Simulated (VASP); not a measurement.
# ZrS2 (P-3m1) in VASP: notebook, part 2 of 2

VASP 6.6.1. The steps go on from the part before.

## Step 3: Single point, PBE

INCAR reads:

```
SYSTEM = ZrS2
PREC     = Accurate       ! precision mode
ENCUT    = 500            ! plane-wave cutoff, eV
EDIFF    = 1E-6           ! SCF threshold, eV
ISMEAR   = 0              ! smearing method
SIGMA    = 0.02           ! smearing width, eV
LREAL    = .False.        ! projectors in reciprocal space
LASPH    = .True.         ! aspherical terms in the spheres
NELM     = 120            ! most SCF steps
ALGO     = Normal         ! electronic algorithm
ISIF     = 2              ! what is computed and relaxed
LWAVE    = .False.        ! write WAVECAR
LCHARG   = .False.        ! write CHGCAR
GGA      = PE             ! functional
NBANDS   = 60             ! bands
GGA_COMPAT= .False.
```

KPOINTS reads:

```
regular mesh
0
Gamma
  4 6 6
  0 0 0
```

POSCAR reads:

```
ZrS2
1.0
    0.0000000000      0.0000000000      6.7579074949
   -3.6852084688      6.3829683046      0.0000000000
   -3.6852084689     -6.3829683046      0.0000000000
Zr S
4 8
Direct
    0.0000000000      0.0000000000      0.5000000000
    0.0000000000      0.5000000000      0.5000000000
    0.0000000000      0.0000000000      0.0000000000
    0.0000000000      0.5000000000      0.0000000000
    0.7856835865      0.8333333333      0.1666666667
    0.7856835865      0.3333333333      0.1666666667
    0.7856835865      0.8333333333      0.6666666667
    0.7856835865      0.3333333333      0.6666666667
    0.2143164135      0.1666666667      0.3333333333
    0.2143164135      0.6666666667      0.3333333333
    0.2143164135      0.1666666667      0.8333333333
    0.2143164135      0.6666666667      0.8333333333
```

Potentials or basis: VASP PAW PBE potentials, release 64 (Zr_sv, S).

Run with:

```bash
$ cat potpaw_PBE.64/Zr_sv/POTCAR potpaw_PBE.64/S/POTCAR > POTCAR
$ mpirun -np 1 vasp_std > vasp.out
```

OUTCAR:

```text
SYSTEM = ZrS2
   PREC = Accurate
   ENCUT = 500
   EDIFF = 1E-6
   ISMEAR = 0
   LREAL = .False.
   LASPH = .True.
   NELM = 120
   ISIF = 2
   GGA = PE

 ion  position               nearest neighbor table
   1  0.000  0.000  0.500-   8 2.57  10 2.57   5 2.57  11 2.57   7 2.57   9 2.57   4 3.69   4 3.69
                             2 3.69   2 3.69   3 3.69   3 3.69
   2  0.000  0.500  0.500-   7 2.57   9 2.57   6 2.57  12 2.57  10 2.57   8 2.57   3 3.69   3 3.69
                             1 3.69   1 3.69   4 3.69   4 3.69
   3  0.000  0.000  0.000-   6 2.57  12 2.57   9 2.57   7 2.57  11 2.57   5 2.57   2 3.69   2 3.69
                             4 3.69   4 3.69   1 3.69   1 3.69
   4  0.000  0.500  0.000-   5 2.57  11 2.57  10 2.57   8 2.57   6 2.57  12 2.57   1 3.69   1 3.69
[... 1750 lines left out ...]
  volume of cell :      317.93
      direct lattice vectors                 reciprocal lattice vectors
     0.000000000  0.000000000  6.757907495     0.000000000  0.000000000  0.147974799
    -3.685208469  6.382968305  0.000000000    -0.135677535  0.078333461  0.000000000
    -3.685208469 -6.382968305  0.000000000    -0.135677535 -0.078333461  0.000000000

 POSITION                                       TOTAL-FORCE (eV/Angst)
 -----------------------------------------------------------------------------------
     -1.84260     -3.19148      0.00000         0.000000     -0.000000      0.000000
     -3.68521      0.00000      0.00000         0.000000     -0.000000      0.000000
      0.00000      0.00000      0.00000         0.000000     -0.000000      0.000000
     -1.84260      3.19148      0.00000         0.000000     -0.000000      0.000000
     -3.68521      4.25531      5.30958         0.000000      0.000000     -0.008276
     -1.84260      1.06383      5.30958         0.000000     -0.000000     -0.008276
     -5.52781      1.06383      5.30958        -0.000000     -0.000000     -0.008276
     -3.68521     -2.12766      5.30958        -0.000000      0.000000     -0.008276
     -1.84260     -1.06383      1.44833         0.000000      0.000000      0.008276
     -3.68521      2.12766      1.44833        -0.000000      0.000000      0.008276
     -3.68521     -4.25531      1.44833        -0.000000     -0.000000      0.008276
     -5.52781     -1.06383      1.44833         0.000000     -0.000000      0.008276
 -----------------------------------------------------------------------------------
    total drift:                                0.000000      0.000000      0.000000

  FREE ENERGIE OF THE ION-ELECTRON SYSTEM (eV)
  ---------------------------------------------------
  free  energy   TOTEN  =       -85.7709607356 eV

  energy  without entropy=      -85.7709607356  energy(sigma->0) =      -85.77096074
```

It took 6.3 min on 1 thread of Intel Xeon Platinum 8488C (Sapphire Rapids), shared host; peak memory 0.53 GiB.

Results:

* Free energy: -85.7710 eV
* Pressure: 0.0 GPa
* Largest force: 0.008 eV/Å
* Band gap on the k mesh: 1.13 eV

Forces on the atoms (eV/Å):
```
Zr   0.000  0.000  0.000
Zr   0.000  0.000  0.000
Zr   0.000  0.000  0.000
Zr   0.000  0.000  0.000
S    0.000  0.000 -0.008
S    0.000  0.000 -0.008
S    0.000  0.000 -0.008
S    0.000  0.000 -0.008
S    0.000  0.000  0.008
S    0.000  0.000  0.008
S    0.000  0.000  0.008
S    0.000  0.000  0.008
```

Caveat: this functional lacks dispersion, which binds the layers, so the pressure and a relaxed spacing across them are unreliable. A k mesh can miss the band edges.
